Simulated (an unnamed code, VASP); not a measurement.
Two plane-wave programs on GaN

Contents of INCAR:

```
PREC = Accurate
ENCUT = 600
EDIFF = 1E-6
ISMEAR = 0
SIGMA = 0.01
LREAL = False
LASPH = True
NELM = 120
ALGO = Normal
ISIF = 2
LWAVE = False
LCHARG = False
GGA = PE
NBANDS = 26
GGA_COMPAT = False
```

The input KPOINTS:

```
regular mesh
0
Gamma
  8 8 5
```

Contents of POSCAR:

```
GaN
1.0
    3.2183809660      0.0000000000      0.0000000000
   -1.6091904830      2.7871996756      0.0000000000
    0.0000000000      0.0000000000      5.2429781374
Ga N
2 2
Direct
    0.3333333333      0.6666666667      0.0000775703
    0.6666666667      0.3333333333      0.5000775703
    0.3333333333      0.6666666667      0.4261224297
    0.6666666667      0.3333333333      0.9261224297
```

Input for the unnamed code:

```yaml
crystal:
  lattice:
    - [3.218380966, 0.0, 0.0]
    - [-1.609190483, 2.7871996756, 0.0]
    - [0.0, 0.0, 5.2429781374]
  atoms:
    - { symbol: Ga, position: [0.3333333333, 0.6666666667, 7.75703e-05] }
    - { symbol: Ga, position: [0.6666666667, 0.3333333333, 0.5000775703] }
    - { symbol: "N", position: [0.3333333333, 0.6666666667, 0.4261224297] }
    - { symbol: "N", position: [0.6666666667, 0.3333333333, 0.9261224297] }
scf:
  occupations: { method: fixed }
output:
  eigenvalues: true
  polarization: { axes: [b3], string_points: 12 }
hamiltonian:
  xc: pbe
kpoints:
  mp_grid: { grid: [8, 8, 5] }
```

Alike in both runs: task single point; functional PBE; k mesh 8 × 8 × 5; no spin polarisation.

|  | VASP | unnamed code |
| --- | --- | --- |
| version | VASP 6.6.1 | unnamed code |
| potentials or method | VASP PAW PBE potentials, release 64 (Ga_d, N) | scalar-relativistic, plane waves, PAW |
| plane-wave cutoff (eV) | 600 | 420 |
| occupations | gaussian, width 0.01 eV | fixed |
| valence electrons in the cell | 36 | 36 |

The unnamed code gave:

```
gap on the k mesh at the Fermi level (eV) : 1.52
least direct gap on the mesh (eV)         : 1.52
```

Q: Which values does VASP return?

A: gap on the k mesh at the Fermi level (eV): 1.53; least direct gap on the mesh (eV): 1.53.

How long it took:

- unnamed code: 18 s of wall time on 1 thread of an Intel Xeon at 2.3 GHz, started by `dft run input.yaml --threads 1 --pin off --max-ram 4096MiB --backend cpu --events-out ev --progress --plain --runs-dir out`.

Each time is that of a single run on a host shared with other jobs, which can slow it. A run may also have computed things that aren't shown. The unnamed code was a development build.
